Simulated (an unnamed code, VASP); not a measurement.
**Nb: VASP beside the unnamed code**

```
CELL_PARAMETERS angstrom
2.71074 0.00000 0.00000
0.00000 2.71074 0.00000
0.00000 0.00000 2.71074
ATOMIC_POSITIONS crystal
Nb 0.00000 0.00000 0.00000
```

Alike in both runs: functional r2SCAN; k mesh 20 × 20 × 20; occupations gaussian, width 0.1 eV; no spin polarisation.

The unnamed code relaxed the structure, and its values are those at the end. VASP's run is a single point on that final structure, the one shown.

|  | VASP | unnamed code |
| --- | --- | --- |
| version | VASP 6.6.1 | unnamed code |
| potentials or method | VASP PAW PBE potentials, release 64 (Nb_sv) | scalar-relativistic, plane waves, PAW |
| plane-wave cutoff (eV) | 520 | 500 |
| valence electrons in the cell | 13 | 13 |

The unnamed code gave:

```
gap on the k mesh at the Fermi level (eV) : none
pressure (GPa)                            : 0.0
```

**Question.** What did VASP give for the same quantities?

**Answer.** gap on the k mesh at the Fermi level (eV): none; pressure (GPa): -0.1.

VASP's potentials were made for PBE, not for r2SCAN. A gap of «none» marks a metal or a gap that the smearing closes. With one functional, cell and mesh, what is left measures potentials, basis and numerics.
